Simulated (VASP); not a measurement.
Mg12TeF23 (a cell with a defect): electric field gradients with PBE

The system is Mg12TeF23 (a cell with a defect).

```
Mg Te F
1.0
     4.61520    4.61520    0.00000
    -4.61520    4.61520    0.00000
     0.00000    0.00000    9.14335
Mg Te F
12 1 23
Cartesian
  2.3076 2.3076 1.5239
  2.3076 2.3076 4.5717
  2.3076 2.3076 7.6195
  -2.3076 2.3076 1.5239
  -2.3076 2.3076 4.5717
  -2.3076 2.3076 7.6195
  0.0000 0.0000 0.0000
  0.0000 0.0000 3.0478
  0.0000 0.0000 6.0956
  0.0000 4.6152 0.0000
  0.0000 4.6152 3.0478
  0.0000 4.6152 6.0956
  3.2172 3.2172 0.0000
  3.2172 3.2172 3.0478
  3.2172 3.2172 6.0956
  -1.3980 3.2172 0.0000
  -1.3980 3.2172 3.0478
  -1.3980 3.2172 6.0956
  -0.9096 5.5248 1.5239
  -0.9096 5.5248 4.5717
  -0.9096 5.5248 7.6195
  -0.9096 0.9096 1.5239
  -0.9096 0.9096 4.5717
  -0.9096 0.9096 7.6195
  1.3980 1.3980 0.0000
  1.3980 1.3980 3.0478
  1.3980 1.3980 6.0956
  1.3980 6.0132 0.0000
  1.3980 6.0132 3.0478
  1.3980 6.0132 6.0956
  0.9096 3.7056 1.5239
  0.9096 3.7056 4.5717
  0.9096 3.7056 7.6195
  -3.7056 3.7056 1.5239
  -3.7056 3.7056 4.5717
  -3.7056 3.7056 7.6195
```

```
Program                : VASP 6.6.1
Task                   : electric field gradients
Functional             : PBE
Potentials or basis    : VASP PAW PBE potentials, release 64 (Mg, Te, F)
Cutoff                 : 520 eV
k mesh                 : 3 × 3 × 2
Occupations            : fermi-dirac, width 0.01 eV
Spin                   : no spin polarisation
Dipole correction      : no
Charge                 : -1
Further INCAR settings : LREAL = Auto; ALGO = Normal; EDIFF = 1e-08; NBANDS = 120; NELECT = 192.0
```

```yaml
Largest_force: 13.034 eV/Å
Largest_electric_field_gradient_by_atom: Mg -56.4, +5.6, +7.6, +6.4, -65.5, +6.3, +6.2, +6.0 (each value once); Te -316.3; F -40.2, -49.8, -48.2, -47.1, -46.1, -56.9, +33.3, -45.6, -63.6, -48.8 (each value once) V/Å²
```

Forces in eV/Å, atoms in the order of the input:
```
Mg  -5.505 -5.505  8.724
Mg   0.135  0.135  0.000
Mg  -5.505 -5.505 -8.724
Mg  -0.117 -0.117 -0.434
Mg  -0.019 -0.019  0.000
Mg  -0.117 -0.117  0.434
Mg   9.216  9.216  0.000
Mg  -0.175 -0.175 -0.681
Mg  -0.175 -0.175  0.681
Mg   0.230  0.230  0.000
Mg   0.020  0.020 -0.533
Mg   0.020  0.020  0.533
Te   2.998  2.998  0.000
F    0.002  0.002  1.222
F    0.002  0.002 -1.222
F    0.013  0.013  0.000
F   -0.014 -0.014  0.260
F   -0.014 -0.014 -0.260
F    0.265 -1.397  1.144
F    0.012 -0.058  0.000
F    0.265 -1.397 -1.144
F    0.214  1.466  1.194
F   -0.020  0.082  0.000
F    0.214  1.466 -1.194
F   -2.133 -2.133  0.000
F   -0.077 -0.077  0.326
F   -0.077 -0.077 -0.326
F    0.157  0.157  0.000
F    0.012  0.012  0.251
F    0.012  0.012 -0.251
F   -1.397  0.265  1.144
F   -0.058  0.012  0.000
F   -1.397  0.265 -1.144
F    1.466  0.214  1.194
F    0.082 -0.020  0.000
F    1.466  0.214 -1.194
```

Levels at points of the mesh, in eV from the Fermi level:
| k point | band 93 | band 94 | band 95 | band 96 | band 97 | band 98 | band 99 | band 100 |
| --- | --- | --- | --- | --- | --- | --- | --- | --- |
| (0.00, 0.00, 0.00) | -5.47 | -1.17 | -0.80 | -0.28 | 1.68 | 4.40 | 4.42 | 5.49 |
| (0.00, 0.00, 0.50) | -5.48 | -1.26 | -0.80 | -0.27 | 2.22 | 2.99 | 5.74 | 5.77 |

Electric field gradients, principal values (V/Å²):
```
 atom   least   middle  greatest (by size)
 1 Mg  26.042   30.376             -56.418
 2 Mg  -0.108   -5.472               5.581
 3 Mg  26.042   30.376             -56.418
 4 Mg  -3.746   -3.817               7.563
 5 Mg  -1.298   -5.077               6.375
 6 Mg  -3.746   -3.817               7.563
 7 Mg  29.253   36.224             -65.477
 8 Mg  -1.610   -4.715               6.325
 9 Mg  -1.610   -4.715               6.325
10 Mg  -1.198   -4.957               6.155
11 Mg  -0.204   -5.749               5.953
12 Mg  -0.204   -5.749               5.953
13 Te  15.115  301.156            -316.271
 14 F   1.126   39.116             -40.241
 15 F   1.126   39.116             -40.241
 16 F  19.578   30.257             -49.834
 17 F  16.378   31.863             -48.241
 18 F  16.378   31.863             -48.241
 19 F  14.933   32.196             -47.130
 20 F  13.561   32.571             -46.132
 21 F  14.933   32.196             -47.130
 22 F  18.002   38.947             -56.949
 23 F  13.312   33.834             -47.146
 24 F  18.002   38.947             -56.949
 25 F  -0.280  -33.004              33.284
 26 F  14.526   31.112             -45.638
 27 F  14.526   31.112             -45.638
 28 F  25.827   37.727             -63.554
 29 F  15.852   32.937             -48.789
 30 F  15.852   32.937             -48.789
 31 F  14.933   32.196             -47.130
 32 F  13.561   32.571             -46.132
 33 F  14.933   32.196             -47.130
 34 F  18.002   38.947             -56.949
 35 F  13.312   33.834             -47.146
 36 F  18.002   38.947             -56.949
```

It took 18 min on 1 thread of Intel(R) Xeon(R) Platinum 8259CL CPU @ 2.50GHz (Skylake/Cascade Lake), with other jobs on the host, peak memory 0.55 GiB.

Caveat: the cell carries a net charge on a neutralising background, which shifts energy and pressure; the cell is charged against a uniform background, so pressure and absolute levels hang on convention; without QUAD_EFG the Cq values of the log hold for a quadrupole moment of 1 mb, not for the nuclei; spin-orbit coupling is left out, which moves the levels of the heavy elements.
